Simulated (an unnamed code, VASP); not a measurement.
**Two plane-wave programs on GaN**

The input INCAR:

```
  PREC = Accurate
  ENCUT = 1330
  EDIFF = 1E-6
  ISMEAR = 0
  SIGMA = 0.05
  LREAL = F
  LASPH = T
  NELM = 120
  ALGO = Normal
  ISIF = 2
  LWAVE = F
  LCHARG = F
  NBANDS = 16
  GGA_COMPAT = F
```

KPOINTS

```
regular mesh
0
Gamma
  6 6 6
```

POSCAR

```
GaN
1.0
    0.0000000000      2.2015201946      2.2015201946
    2.2015201946      0.0000000000      2.2015201946
    2.2015201946      2.2015201946      0.0000000000
Ga N
1 1
Direct
    0.0000000000      0.0000000000      0.0000000000
    0.2500000000      0.2500000000      0.2500000000
```

Input for the unnamed code:

```yaml
crystal:
  lattice:
    - [0.0, 2.2015201946, 2.2015201946]
    - [2.2015201946, 0.0, 2.2015201946]
    - [2.2015201946, 2.2015201946, 0.0]
  atoms:
    - { symbol: Ga, position: [0.0, 0.0, 0.0] }
    - { symbol: "N", position: [0.25, 0.25, 0.25] }
basis:
  ecutwfc: 420
kpoints:
  mp_grid: { grid: [6, 6, 6] }
hamiltonian:
  xc: lda
scf:
  occupations: { method: gaussian, width: 0.05 }
output:
  forces: true
  stress: true
  eigenvalues: true
```

Alike in both runs: task single point; functional LDA; k mesh 6 × 6 × 6; occupations gaussian, width 0.05 eV; no spin polarisation.

```csv
,VASP,unnamed code
version,VASP 6.6.1,unnamed code
potentials or method,"VASP PAW LDA potentials, release 64 (Ga_d, N_h)","scalar-relativistic, plane waves, PAW"
plane-wave cutoff (eV),1330,420
valence electrons in the cell,18,18
```

```tsv
	VASP	unnamed code	unnamed code less VASP
gap on the k mesh at the Fermi level (eV)	2.20	2.18	-0.018
least direct gap on the mesh (eV)	2.20	2.18	-0.018
pressure (GPa)	8.8	7.7	-1.11
```

LDA's correlation is that of Perdew and Zunger in VASP and of Perdew and Wang (1992) in the unnamed code.

Run times:

- unnamed code: 0.78 s of wall time on 1 thread of an Arm Neoverse V2, started by `dft run input.yaml --threads 1 --pin off --max-ram 1228MiB --backend cpu --events-out ev --progress --plain --runs-dir out`.

Each run was timed once on a shared host, so it is rough. A run may also have computed things that aren't shown. The unnamed code was a development build. These times show the scale of the cost.
